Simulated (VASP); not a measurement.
Write the native input for VASP 6.6.1 that does the following.

| Property | Result |
| --- | --- |
| Task | single point |
| Functional | PBE |
| Potentials or basis | VASP PAW PBE potentials, release 64 (Ga_d, F) |
| Cutoff | 600 eV |
| k mesh | 9 × 9 × 7 |
| Occupations | fermi-dirac, width 0.05 eV |
| Spin | no spin polarisation |
| Dipole correction | no |
| Further INCAR settings | ALGO = Normal; EDIFF = 1e-06; NBANDS = 17 |

The structure of GaF lies in POSCAR:

```
GaF
1.0
    2.9067792010      0.0000000000      0.0000000000
    0.0000000000      2.9067792010      0.0000000000
    0.0000000000      0.0000000000      3.9420662976
Ga F
1 1
Direct
    0.0000000000      0.0000000000      0.0000000000
    0.5000000000      0.5000000000      0.5000000000
```

These files were run (other wordings do the same):

INCAR

```
PREC     = Accurate       # precision mode
ENCUT    = 600            # plane-wave cutoff, eV
EDIFF    = 1E-6           # SCF threshold, eV
ISMEAR   = -1             # smearing method
SIGMA    = 0.05           # smearing width, eV
LREAL    = False          # projectors in reciprocal space
LASPH    = True           # aspherical terms in the spheres
NELM     = 120            # most SCF steps
ALGO     = Normal         # electronic algorithm
ISIF     = 2              # what is computed and relaxed
LWAVE    = False          # write WAVECAR
LCHARG   = False          # write CHGCAR
GGA      = PE             # functional
NBANDS   = 17             # bands
GGA_COMPAT= False
```

KPOINTS

```
regular mesh
0
Gamma
  9 9 7
```

Potentials or basis: VASP PAW PBE potentials, release 64 (Ga_d, F).

Command:

```sh
$ cat potpaw_PBE.64/Ga_d/POTCAR potpaw_PBE.64/F/POTCAR > POTCAR
$ mpirun -np 1 vasp_std > vasp.out
```

It gave:

```
Pressure               : -4.5 GPa
Band gap on the k mesh : 0.39 eV (least direct gap 1.55 eV)
```

Caveat: the cell stands under tension; an odd mesh through Γ misses points on the zone boundary, where band edges can lie.

Wall time 38 s on 1 thread of Intel Xeon 8259CL (shared host), peak memory 0.17 GiB.
